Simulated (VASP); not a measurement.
# Si8HC in VASP: single point with LDA

Aim: the single point of Si8HC with LDA.

All numbers are computed with VASP 6.6.1; they aren't measurements. Logs are shortened: lines on timing, memory, paths and dates and some standing lists are left out, and cuts for length are marked.

## 1. The cell of the first run

The cell holds a slab with vacuum, 10 atoms: a = 3.802 Å, b = 6.289 Å, c = 20.796 Å, α = 90.00°, β = 90.00°, γ = 90.00°.

## 2. Single point, LDA, collinear spin

Contents of INCAR:

```
SYSTEM = Si8HC
ALGO = Normal
DIPOL = 0.5 0.5 0.330
EDIFF = 1E-7
ENCUT = 520
IDIPOL = 3
ISIF = 2
ISMEAR = 0
ISPIN = 2
LASPH = .TRUE.
LCHARG = .TRUE.
LDIPOL = .TRUE.
LELF = .TRUE.
LORBIT = 11
LREAL = .FALSE.
LVACPOTAV = .TRUE.
LVHAR = .TRUE.
LWAVE = .FALSE.
MAGMOM = 0 0 0 0 0 0 0 0 1 0
NBANDS = 34
NELM = 150
PREC = Accurate
SIGMA = 0.05
```

Contents of KPOINTS:

```
k-points
0
G
  7 4 1
  0 0 0
```

Contents of POSCAR:

```
Si8HC
1.0
    3.8016851341      0.0000000000      0.0000000000
    0.0000000000      6.2886938855      0.0000000000
    0.0000000000      0.0000000000     20.7958973402
Si C H
8 1 1
Direct
    0.0000000000      0.9369639535      0.1923456312
    0.0000000000      0.5630360465      0.1923456312
    0.5000000000      0.4369639535      0.2451181540
    0.5000000000      0.0630360465      0.2451181540
    0.5000000000      0.9330298456      0.3512004366
    0.5000000000      0.5669701544      0.3512004366
    0.0000000000      0.4261576321      0.3941112618
    0.0000000000      0.0738423679      0.3941112618
    0.3333333333      1.2594909654      0.4424910316
    0.3333333333      1.2594909654      0.4957131249
```

Potentials or basis: VASP PAW LDA potentials, release 64 (Si, C, H).

On the command line:

```
> cat potpaw_LDA.64/Si/POTCAR potpaw_LDA.64/C/POTCAR potpaw_LDA.64/H/POTCAR > POTCAR
> mpirun -np 1 vasp_std > vasp.out
```

OUTCAR:

```text
SYSTEM = Si8HC
   EDIFF = 1E-7
   ENCUT = 520
   ISIF = 2
   ISMEAR = 0
   ISPIN = 2
   LASPH = .TRUE.
   LORBIT = 11
   LREAL = .FALSE.
   NELM = 150
   PREC = Accurate

 ion  position               nearest neighbor table
   1  0.000  0.937  0.192-   4 2.33   4 2.33   2 2.35
   2  0.000  0.563  0.192-   3 2.33   3 2.33   1 2.35
   3  0.500  0.437  0.245-   2 2.33   2 2.33   4 2.35   6 2.35
   4  0.500  0.063  0.245-   1 2.33   1 2.33   3 2.35   5 2.35
   5  0.500  0.933  0.351-   8 2.28   8 2.28   6 2.30   4 2.35
   6  0.500  0.567  0.351-   7 2.28   7 2.28   5 2.30   3 2.35
   7  0.000  0.426  0.394-   9 1.93   8 2.22   6 2.28   6 2.28
   8  0.000  0.074  0.394-   9 2.00   7 2.22   5 2.28   5 2.28
   9  0.333  0.259  0.442-  10 1.11   7 1.93   8 2.00
  10  0.333  0.259  0.496-   9 1.11

  LATTYP: Found a simple orthorhombic cell.
 ALAT       =     3.8016851341
 B/A-ratio  =     1.6541858843
 C/A-ratio  =     5.4701787777

  Lattice vectors:

 A1 = (   3.8016851341,   0.0000000000,   0.0000000000)
 A2 = (   0.0000000000,   6.2886938855,   0.0000000000)
 A3 = (   0.0000000000,   0.0000000000,  20.7958973402)

Analysis of symmetry for initial positions (statically):
=====================================================================
 Subroutine PRICEL returns:
 Original cell was already a primitive cell.

 Routine SETGRP: Setting up the symmetry group for a
 simple orthorhombic supercell.

 Subroutine GETGRP returns: Found  1 space group operations
 (whereof  1 operations were pure point group operations)
 out of a pool of  8 trial point group operations.

The static configuration has the point symmetry C_1 .

Analysis of symmetry for dynamics (positions and initial velocities):
=====================================================================
 Subroutine PRICEL returns:
 Original cell was already a primitive cell.

 Routine SETGRP: Setting up the symmetry group for a
 simple orthorhombic supercell.

 Subroutine GETGRP returns: Found  1 space group operations
 (whereof  1 operations were pure point group operations)
 out of a pool of  8 trial point group operations.

The dynamic configuration has the point symmetry C_1 .

Analysis of structural, dynamic, and magnetic symmetry:
=====================================================================
 Subroutine PRICEL returns:
 Original cell was already a primitive cell.

 Routine SETGRP: Setting up the symmetry group for a
 simple orthorhombic supercell.

 Subroutine GETGRP returns: Found  1 space group operations
 (whereof  1 operations were pure point group operations)
 out of a pool of  8 trial point group operations.

The overall configuration has the point symmetry C_1 .

 Subroutine INISYM returns: Found  1 space group operations
 (whereof  1 operations are pure point group operations),
 and found     1 'primitive' translations

----------------------------------------------------------------------------------------

                                     Primitive cell

  volume of cell :     497.1807

  direct lattice vectors                    reciprocal lattice vectors
     3.801685134  0.000000000  0.000000000     0.263041247  0.000000000  0.000000000
     0.000000000  6.288693885  0.000000000     0.000000000  0.159015531  0.000000000
     0.000000000  0.000000000 20.795897340     0.000000000  0.000000000  0.048086408

  length of vectors
     3.801685134  6.288693885 20.795897340     0.263041247  0.159015531  0.048086408

  position of ions in fractional coordinates (direct lattice)
     0.000000000  0.936963953  0.192345631
     0.000000000  0.563036047  0.192345631
     0.500000000  0.436963953  0.245118154
     0.500000000  0.063036047  0.245118154
     0.500000000  0.933029846  0.351200437
     0.500000000  0.566970154  0.351200437
     0.000000000  0.426157632  0.394111262
     0.000000000  0.073842368  0.394111262
     0.333333333  0.259490965  0.442491032
     0.333333333  0.259490965  0.495713125

  ion indices of the primitive-cell ions
   primitive index   ion index
                 1           1
                 2           2
[... 64 lines left out ...]
   ISPIN  =      2    spin polarized calculation?
   LNONCOLLINEAR =      F non collinear calculations
   LSORBIT =      F    spin-orbit coupling
   LASPH  =      T    aspherical Exc in radial PAW
   ENCUT  =  520.0 eV  38.22 Ry    6.18 a.u.   7.07 11.69 38.67*2*pi/ulx,y,z
   NELM   =    150;   NELMIN=  2; NELMDL= -5     # of ELM steps
   EDIFF  = 0.1E-06   stopping-criterion for ELM
   LREAL  =      F    real-space projection
   EDIFFG = 0.1E-05   stopping-criterion for IOM
   NSW    =      0    number of steps for IOM
   IBRION =     -1    ionic relax: 0-MD 1-quasi-New 2-CG
   NFREE  =      0    steps in history (QN), initial steepest desc. (CG)
   ISIF   =      2    stress and relaxation
   ISYM   =      2    0-nonsym 1-usesym 2-fastsym
   POTIM  = 0.5000    time-step for ionic-motion
   TEBEG  =    0.0;   TEEND  =   0.0 temperature during run
   PSTRESS=    0.0 pullay stress
   NELECT =      37.0000    total number of electrons
   NUPDOWN=      -1.0000    fix difference up-down
   EMIN   =  10.00;   EMAX   =-10.00  energy-range for DOS
   EFERMI =   0.00;   METHOD = LEGACY
   ISMEAR =     0;   SIGMA  =   0.05  broadening in eV -4-tet -1-fermi 0-gaus
   EFERMI_NEDOS =   21; number of points for ismear=-14 and -15
   IALGO  =     38    algorithm
   IMIX   =      4    mixing-type and parameters
     AMIX     =   0.40;   BMIX     =  1.00
     AMIX_MAG =   1.60;   BMIX_MAG =  1.00
  volume/ion in A,a.u.               =      49.72       335.51
  Fermi-wavevector in a.u.,A,eV,Ry     =   0.688606  1.301276  6.451582  0.474178
  Thomas-Fermi vector in A             =   1.769454
   LORBIT       =     11    0 simple, 1 ext, 2 COOP (PROOUT), +10 PAW based schemes
   GGA     = CA    functional components
   LHFCALC =     F    Hartree Fock is set to
   AEXX    =    0.0000 exact exchange contribution
   IVDW    =     0    specifies the selected vdW correction
   LEPSILON=     F    determine dielectric tensor
   LRPA    =     F    only Hartree local field effects (RPA)
 spin polarized calculation
 Gauss-broadening in eV      SIGMA  =   0.05
  energy-cutoff  :      520.00
  volume of cell :      497.18
 maximum number of plane-waves:     13430
   NGX = 15   NGY = 23   NGZ = 77

 dipolmoment           0.000000      0.000000      0.039643 electrons x Angstroem

 number of electron      37.0000001 magnetization       0.0000176

 dipolmoment           0.000000      0.000000     -0.038564 electrons x Angstroem

 Free energy of the ion-electron system (eV)
  ---------------------------------------------------
  ext. energy  EPLUGINS =         0.00000000
  ---------------------------------------------------
  free energy    TOTEN  =       -54.09805741 eV

  energy without entropy =      -54.08897622  energy(sigma->0) =      -54.09351682

 E-fermi :  -1.3626     XC(G=0):  -4.0164

 val. band max:       -1.3791901051   @ k =   0.0000   0.2500   0.0000
 cond. band min:      -1.3444796550   @ k =   0.1429   0.2500   0.0000
 fundamental gap:      0.0347104500
 Fermi energy:        -1.3625958609

 spin component 1

 k-point     1 :       0.0000    0.0000    0.0000
  band No.  band energies     occupation
      1     -14.2049      1.00000
      2     -12.3448      1.00000
      3     -10.8316      1.00000
      4     -10.5788      1.00000
      5      -9.2398      1.00000
      6      -8.2970      1.00000
[... 484 lines left out ...]
     29       3.3607      0.00000
     30       3.9966      0.00000
 Fermi energy:        -1.3625958609

 spin component 2

 k-point     1 :       0.0000    0.0000    0.0000
  band No.  band energies     occupation
      1     -14.2049      1.00000
      2     -12.3448      1.00000
      3     -10.8316      1.00000
      4     -10.5788      1.00000
      5      -9.2398      1.00000
      6      -8.2970      1.00000
[... 484 lines left out ...]
     29       3.3607      0.00000
     30       3.9966      0.00000
 [bands above 30 left out]

------------------------ aborting loop because EDIFF is reached ----------------------------------------

  FORCE on cell =-STRESS in cart. coord.  units (eV):
  Direction    XX          YY          ZZ          XY          YZ          ZX
  --------------------------------------------------------------------------------------
  -------------------------------------------------------------------------------------
  Total       -2.8146882      2.6799394      0.1625070     -0.3855603     -0.3206021     -2.1630939
  in kB       -9.0704036      8.6361723      0.5236829     -1.2424779     -1.0331485     -6.9706245
  external PRESSURE =       0.0298172 kB  Pullay stress =       0.0000000 kB

 VOLUME and BASIS-vectors are now :
 -----------------------------------------------------------------------------
  energy-cutoff  :      520.00
  volume of cell :      497.18
      direct lattice vectors                 reciprocal lattice vectors
     3.801685134  0.000000000  0.000000000     0.263041247  0.000000000  0.000000000
     0.000000000  6.288693885  0.000000000     0.000000000  0.159015531  0.000000000
     0.000000000  0.000000000 20.795897340     0.000000000  0.000000000  0.048086408

 POSITION                                       TOTAL-FORCE (eV/Angst)
 -----------------------------------------------------------------------------------
      0.00000      5.89228      4.00000        -0.033716     -0.558549      0.548286
      0.00000      3.54076      4.00000        -0.044828      0.560698      0.547313
      1.90084      2.74793      5.09745         0.118536      0.007425     -0.621352
      1.90084      0.39641      5.09745         0.105665     -0.000124     -0.642720
      1.90084      5.86754      7.30353        -0.158934     -0.304753     -0.410484
      1.90084      3.56550      7.30353        -0.118362      0.343884     -0.493064
      0.00000      2.67997      8.19590         1.045506      0.541564      0.430334
      0.00000      0.46437      8.19590         1.288410     -0.367829      0.606862
      1.26723      1.63186      9.20200        -2.356337     -0.194815      0.000739
      1.26723      1.63186     10.30880         0.154060     -0.027502      0.034087
 -----------------------------------------------------------------------------------
    total drift:                               -0.000080     -0.000050      0.000053

  FREE ENERGIE OF THE ION-ELECTRON SYSTEM (eV)
  ---------------------------------------------------
  free  energy   TOTEN  =       -54.0980574122 eV

  energy  without entropy=      -54.0889762193  energy(sigma->0) =      -54.09351682

 vacuum level on the upper side and lower side of the slab         3.372         3.664

 total charge

# of ion       s       p       d       tot
------------------------------------------
    1        0.801   0.854   0.000   1.656
    2        0.802   0.855   0.000   1.656
    3        0.776   0.916   0.000   1.692
    4        0.777   0.915   0.000   1.691
    5        0.794   0.930   0.000   1.724
    6        0.796   0.927   0.000   1.723
    7        0.769   0.949   0.000   1.718
    8        0.770   0.938   0.000   1.708
    9        0.885   1.463   0.000   2.348
   10        0.596   0.047   0.000   0.643
--------------------------------------------------
tot          7.766   8.793   0.000  16.559

 magnetization (x)

# of ion       s       p       d       tot
------------------------------------------
    1        0.000   0.000   0.000   0.000
    2        0.000   0.000   0.000   0.000
    3        0.000  -0.000   0.000   0.000
    4        0.000  -0.000   0.000   0.000
    5        0.000   0.000   0.000   0.000
    6        0.000   0.000   0.000   0.000
    7        0.000   0.000   0.000   0.000
    8        0.000   0.000   0.000   0.000
    9        0.000  -0.000   0.000   0.000
   10       -0.000  -0.000   0.000  -0.000
--------------------------------------------------
tot          0.000   0.000   0.000   0.000
```

Run time: 12 min. Hardware: 1 thread of Intel Xeon 6975P-C (Granite Rapids), shared host; peak memory 0.66 GiB.

Results:

* Free energy: -54.0981 eV
* Largest force: 2.364 eV/Å
* Net moment: 0.00 μB per cell
* Valence electrons inside the program's atomic spheres: Si 1.66, 1.69, 1.72, 1.71 (each value once); C 2.35; H 0.64

Forces on the atoms (eV/Å):
```
Si  -0.034 -0.559  0.548
Si  -0.045  0.561  0.547
Si   0.119  0.007 -0.621
Si   0.106  0.000 -0.643
Si  -0.159 -0.305 -0.410
Si  -0.118  0.344 -0.493
Si   1.046  0.542  0.430
Si   1.288 -0.368  0.607
C   -2.356 -0.195  0.001
H    0.154 -0.028  0.034
```
